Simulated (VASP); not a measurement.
# MgAl2C2 (P-3m1) in VASP: single point with LDA

Aim: the single point of MgAl2C2 with LDA.

Everything below comes from runs of VASP 6.6.1. Logs are shortened: lines on timing, memory, paths and dates and some standing lists are left out, and cuts for length are marked.

**1. The cell of the first run**

Symmetry: P-3m1, No. 164, trigonal system. The conventional cell has a = 3.364 Å, b = 3.364 Å, c = 5.760 Å, α = 90.00°, β = 90.00°, γ = 120.00°. Mg (site symmetry -3m) has 6 C at 2.49 Å and 6 Al at 2.80 Å and 6 Mg at 3.36 Å within 3.4 Å. Al (site symmetry 3m) has 4 C at 2.00 to 2.19 Å and 3 Al at 2.60 Å and 3 Mg at 2.80 Å within 2.8 Å. Within 2.6 Å of C (site symmetry 3m) lie 4 Al at 2.00 to 2.19 Å and 3 Mg at 2.49 Å.

**2. Single point, LDA (11.29 Å³/atom)**

Input file INCAR:

```
  ALGO = Normal
  EDIFF = 1E-6
  ENCUT = 840
  GGA = CA
  GGA_COMPAT = F
  ISIF = 2
  ISMEAR = 0
  LASPH = T
  LCHARG = T
  LELF = T
  LREAL = F
  LVHAR = T
  LWAVE = F
  NBANDS = 20
  NELM = 120
  PREC = Accurate
  SIGMA = 0.01
```

Input file KPOINTS:

```
k-points
0
Gamma
  12 12 6
```

Input file POSCAR:

```
MgAl2C2
1.0
    3.3642200772      0.0000000000      0.0000000000
   -1.6821100386      2.9135000508      0.0000000000
    0.0000000000      0.0000000000      5.7598981975
Mg Al C
1 2 2
Direct
    0.0000000000      0.0000000000      0.0000000000
    0.3333333333      0.6666666667      0.3498914544
    0.6666666667      0.3333333333      0.6501085456
    0.3333333333      0.6666666667      0.7296689386
    0.6666666667      0.3333333333      0.2703310614
```

Potentials or basis: VASP PAW LDA potentials, release 64 (Mg_sv, Al, C).

Started as:

```bash
$ cat potpaw_LDA.64/Mg_sv/POTCAR potpaw_LDA.64/Al/POTCAR potpaw_LDA.64/C/POTCAR > POTCAR
$ mpirun -np 1 vasp_std > vasp.out
```

OUTCAR:

```text
EDIFF = 1E-6
   ENCUT = 840
   GGA = CA
   ISIF = 2
   ISMEAR = 0
   LASPH = T
   LREAL = F
   NELM = 120
   PREC = Accurate

 ion  position               nearest neighbor table
   1  0.000  0.000  0.000-   2 2.80   3 2.80   3 2.80   2 2.80   3 2.80   2 2.80
   2  0.333  0.667  0.350-   5 2.00   5 2.00   5 2.00   4 2.19   3 2.60   3 2.60   3 2.60   1 2.80
                             1 2.80   1 2.80
   3  0.667  0.333  0.650-   4 2.00   4 2.00   4 2.00   5 2.19   2 2.60   2 2.60   2 2.60   1 2.80
                             1 2.80   1 2.80
   4  0.333  0.667  0.730-   3 2.00   3 2.00   3 2.00   2 2.19
   5  0.667  0.333  0.270-   2 2.00   2 2.00   2 2.00   3 2.19

  LATTYP: Found a hexagonal cell.
 ALAT       =     3.3642200772
 C/A-ratio  =     1.7121050542

  Lattice vectors:

 A1 = (   3.3642200772,   0.0000000000,   0.0000000000)
 A2 = (  -1.6821100386,   2.9135000508,   0.0000000000)
 A3 = (   0.0000000000,   0.0000000000,   5.7598981975)

Analysis of symmetry for initial positions (statically):
=====================================================================
 Subroutine PRICEL returns:
 Original cell was already a primitive cell.

 Routine SETGRP: Setting up the symmetry group for a
 hexagonal supercell.

 Subroutine GETGRP returns: Found 12 space group operations
 (whereof 12 operations were pure point group operations)
 out of a pool of 24 trial point group operations.

The static configuration has the point symmetry D_3d.

Analysis of symmetry for dynamics (positions and initial velocities):
=====================================================================
 Subroutine PRICEL returns:
 Original cell was already a primitive cell.

 Routine SETGRP: Setting up the symmetry group for a
 hexagonal supercell.

 Subroutine GETGRP returns: Found 12 space group operations
 (whereof 12 operations were pure point group operations)
 out of a pool of 24 trial point group operations.

The dynamic configuration has the point symmetry D_3d.

 Subroutine INISYM returns: Found 12 space group operations
 (whereof 12 operations are pure point group operations),
 and found     1 'primitive' translations

----------------------------------------------------------------------------------------

                                     Primitive cell

  volume of cell :      56.4565

  direct lattice vectors                    reciprocal lattice vectors
     3.364220077  0.000000000  0.000000000     0.297245714  0.171614893  0.000000000
    -1.682110039  2.913500051  0.000000000     0.000000000  0.343229786  0.000000000
     0.000000000  0.000000000  5.759898198     0.000000000  0.000000000  0.173614180

  length of vectors
     3.364220077  3.364220077  5.759898198     0.343229786  0.343229786  0.173614180

  position of ions in fractional coordinates (direct lattice)
     0.000000000  0.000000000  0.000000000
     0.333333333  0.666666667  0.349891454
     0.666666667  0.333333333  0.650108546
     0.333333333  0.666666667  0.729668939
     0.666666667  0.333333333  0.270331061

  ion indices of the primitive-cell ions
   primitive index   ion index
                 1           1
                 2           2
                 3           3
                 4           4
                 5           5

----------------------------------------------------------------------------------------

 KPOINTS: k-points

Automatic generation of k-mesh.
 Grid dimensions read from file:
 generate k-points for:   12   12    6

 Generating k-lattice:

  Cartesian coordinates                     Fractional coordinates (reciprocal lattice)
     0.024770476  0.014301241  0.000000000     0.083333333  0.000000000  0.000000000
     0.000000000  0.028602482  0.000000000     0.000000000  0.083333333  0.000000000
     0.000000000  0.000000000  0.028935697     0.000000000  0.000000000  0.166666667

  Length of vectors
     0.028602482  0.028602482  0.028935697

  Shift w.r.t. Gamma in fractional coordinates (k-lattice)
     0.000000000  0.000000000  0.000000000

 Subroutine IBZKPT returns following result:
 ===========================================

 Found    100 irreducible k-points:

 Following reciprocal coordinates:
            Coordinates               Weight
  0.000000  0.000000  0.000000      1.000000
  0.083333 -0.000000  0.000000      6.000000
  0.166667  0.000000  0.000000      6.000000
  0.250000 -0.000000  0.000000      6.000000
  0.333333  0.000000  0.000000      6.000000
  0.416667 -0.000000  0.000000      6.000000
[... 16 lines left out ...]
  0.166667  0.000000  0.166667      6.000000
  0.000000  0.166667  0.166667      6.000000
 [... further k-points ...]
   k-points           NKPTS =    100   k-points in BZ     NKDIM =    100   number of bands    NBANDS=     20
   number of dos      NEDOS =    301   number of ions     NIONS =      5
   total plane-waves  NPLWV =  55296
   dimension x,y,z NGX =    32 NGY =   32 NGZ =   54
   dimension x,y,z NGXF=    64 NGYF=   64 NGZF=  108
   ions per type =               1   2   2
   NGX,Y,Z   is equivalent  to a cutoff of  15.81, 15.81, 15.59 a.u.
   NGXF,Y,Z  is equivalent  to a cutoff of  31.63, 31.63, 31.17 a.u.
 SYSTEM =  unknown system
   PREC   = accura    normal or accurate (medium, high low for compatibility)
   ISTART =      0    job   : 0-new  1-cont  2-samecut
   ICHARG =      2    charge: 1-file 2-atom 10-const
   ISPIN  =      1    spin polarized calculation?
   LNONCOLLINEAR =      F non collinear calculations
   LSORBIT =      F    spin-orbit coupling
   LASPH  =      T    aspherical Exc in radial PAW
   ENCUT  =  840.0 eV  61.74 Ry    7.86 a.u.   7.95  7.95 13.61*2*pi/ulx,y,z
   NELM   =    120;   NELMIN=  2; NELMDL= -5     # of ELM steps
   EDIFF  = 0.1E-05   stopping-criterion for ELM
   LREAL  =      F    real-space projection
[... 7 lines left out ...]
   TEBEG  =    0.0;   TEEND  =   0.0 temperature during run
   PSTRESS=    0.0 pullay stress
   NELECT =      24.0000    total number of electrons
   NUPDOWN=      -1.0000    fix difference up-down
   EMIN   =  10.00;   EMAX   =-10.00  energy-range for DOS
   EFERMI =   0.00;   METHOD = LEGACY
   ISMEAR =     0;   SIGMA  =   0.01  broadening in eV -4-tet -1-fermi 0-gaus
   EFERMI_NEDOS =   21; number of points for ismear=-14 and -15
   IALGO  =     38    algorithm
   IMIX   =      4    mixing-type and parameters
     AMIX     =   0.40;   BMIX     =  1.00
     AMIX_MAG =   1.60;   BMIX_MAG =  1.00
  volume/ion in A,a.u.               =      11.29        76.20
  Fermi-wavevector in a.u.,A,eV,Ry     =   1.230950  2.326159 20.616071  1.515239
  Thomas-Fermi vector in A             =   2.365779
   LORBIT       =      0    0 simple, 1 ext, 2 COOP (PROOUT), +10 PAW based schemes
   GGA     = CA    functional components
   LHFCALC =     F    Hartree Fock is set to
   AEXX    =    0.0000 exact exchange contribution
   IVDW    =     0    specifies the selected vdW correction
   LEPSILON=     F    determine dielectric tensor
   LRPA    =     F    only Hartree local field effects (RPA)
 non-spin polarized calculation
 Gauss-broadening in eV      SIGMA  =   0.01
  energy-cutoff  :      840.00
  volume of cell :       56.46
 maximum number of plane-waves:      3168
   NGX = 15   NGY = 15   NGZ = 27

 number of electron      23.9999997 magnetization

 Free energy of the ion-electron system (eV)
  ---------------------------------------------------
  ext. energy  EPLUGINS =         0.00000000
  ---------------------------------------------------
  free energy    TOTEN  =       -30.98217472 eV

  energy without entropy =      -30.98217472  energy(sigma->0) =      -30.98217472

 E-fermi :   6.6548     XC(G=0): -11.1430

 val. band max:        6.5897715358   @ k =   0.0833   0.0833   0.0000
 cond. band min:       8.3506969547   @ k =   0.5000  -0.0000   0.3333
 fundamental gap:      1.7609254189
 Fermi energy:         6.6547592661

 k-point     1 :       0.0000    0.0000    0.0000
  band No.  band energies     occupation
      1     -67.7353      2.00000
      2     -35.2351      2.00000
      3     -35.2194      2.00000
      4     -35.2194      2.00000
      5      -6.6841      2.00000
      6      -4.0430      2.00000
[... 12 lines left out ...]
     19      14.5434      0.00000
     20      15.6376      0.00000

 k-point     2 :       0.0833   -0.0000    0.0000
  band No.  band energies     occupation
      1     -67.7352      2.00000
      2     -35.2349      2.00000
      3     -35.2203      2.00000
      4     -35.2196      2.00000
      5      -6.5858      2.00000
      6      -3.9691      2.00000
[... 12 lines left out ...]
     19      14.7510      0.00000
     20      14.9188      0.00000

 k-point     3 :       0.1667    0.0000    0.0000
  band No.  band energies     occupation
      1     -67.7350      2.00000
      2     -35.2345      2.00000
      3     -35.2231      2.00000
      4     -35.2203      2.00000
      5      -6.2947      2.00000
      6      -3.7578      2.00000
[... 12 lines left out ...]
     19      14.6966      0.00000
     20      15.2204      0.00000

 k-point     4 :       0.2500   -0.0000    0.0000
  band No.  band energies     occupation
      1     -67.7348      2.00000
      2     -35.2340      2.00000
      3     -35.2269      2.00000
      4     -35.2212      2.00000
      5      -5.8245      2.00000
      6      -3.4485      2.00000
[... 429 lines left out ...]
 k-point    23 :       0.1667    0.0000    0.1667
  band No.  band energies     occupation
      1     -67.7350      2.00000
      2     -35.2345      2.00000
      3     -35.2231      2.00000
      4     -35.2203      2.00000
      5      -6.2275      2.00000
      6      -3.9653      2.00000
[... 12 lines left out ...]
     19      15.1813      0.00000
     20      15.2519      0.00000

 k-point    24 :       0.0000    0.1667    0.1667
  band No.  band energies     occupation
      1     -67.7350      2.00000
      2     -35.2345      2.00000
      3     -35.2231      2.00000
      4     -35.2203      2.00000
      5      -6.2269      2.00000
      6      -3.9677      2.00000
[... 12 lines left out ...]
     19      14.7117      0.00000
     20      15.1437      0.00000

 [... further k-points ...]

------------------------ aborting loop because EDIFF is reached ----------------------------------------

  FORCE on cell =-STRESS in cart. coord.  units (eV):
  Direction    XX          YY          ZZ          XY          YZ          ZX
  --------------------------------------------------------------------------------------
  -------------------------------------------------------------------------------------
  Total       -0.8488297     -0.8488297     -0.9001560      0.0000000      0.0000000     -0.0000000
  in kB      -24.0888961    -24.0888961    -25.5454839      0.0000000      0.0000000     -0.0000000
  external PRESSURE =     -24.5744254 kB  Pullay stress =       0.0000000 kB

 VOLUME and BASIS-vectors are now :
 -----------------------------------------------------------------------------
  energy-cutoff  :      840.00
  volume of cell :       56.46
      direct lattice vectors                 reciprocal lattice vectors
     3.364220077  0.000000000  0.000000000     0.297245714  0.171614893  0.000000000
    -1.682110039  2.913500051  0.000000000     0.000000000  0.343229786  0.000000000
     0.000000000  0.000000000  5.759898198     0.000000000  0.000000000  0.173614180

 POSITION                                       TOTAL-FORCE (eV/Angst)
 -----------------------------------------------------------------------------------
      0.00000      0.00000      0.00000        -0.000000      0.000000     -0.000000
     -0.00000      1.94233      2.01534        -0.000000      0.000000      0.010162
      1.68211      0.97117      3.74456        -0.000000      0.000000     -0.010162
     -0.00000      1.94233      4.20282        -0.000000      0.000000      0.005538
      1.68211      0.97117      1.55708         0.000000      0.000000     -0.005538
 -----------------------------------------------------------------------------------
    total drift:                               -0.000000     -0.000000     -0.000000

  FREE ENERGIE OF THE ION-ELECTRON SYSTEM (eV)
  ---------------------------------------------------
  free  energy   TOTEN  =       -30.9821747172 eV

  energy  without entropy=      -30.9821747172  energy(sigma->0) =      -30.98217472
```

Wall time 3.8 min (1 thread of AMD EPYC 7R43 (Zen 3), shared host); peak memory 0.31 GiB.

Results:

- Free energy: -30.9822 eV
- Pressure: -2.5 GPa
- Largest force: 0.010 eV/Å
- Band gap on the k mesh: 1.76 eV (least direct gap 2.96 eV)

Forces in eV/Å, atoms in the order of the input:
```
Mg   0.000  0.000  0.000
Al   0.000  0.000  0.010
Al   0.000  0.000 -0.010
C    0.000  0.000  0.006
C    0.000  0.000 -0.006
```

Stress tensor (GPa, compression positive):
```
-2.41  0.00  0.00
 0.00 -2.41  0.00
 0.00  0.00 -2.55
```

A k mesh can miss the band edges.
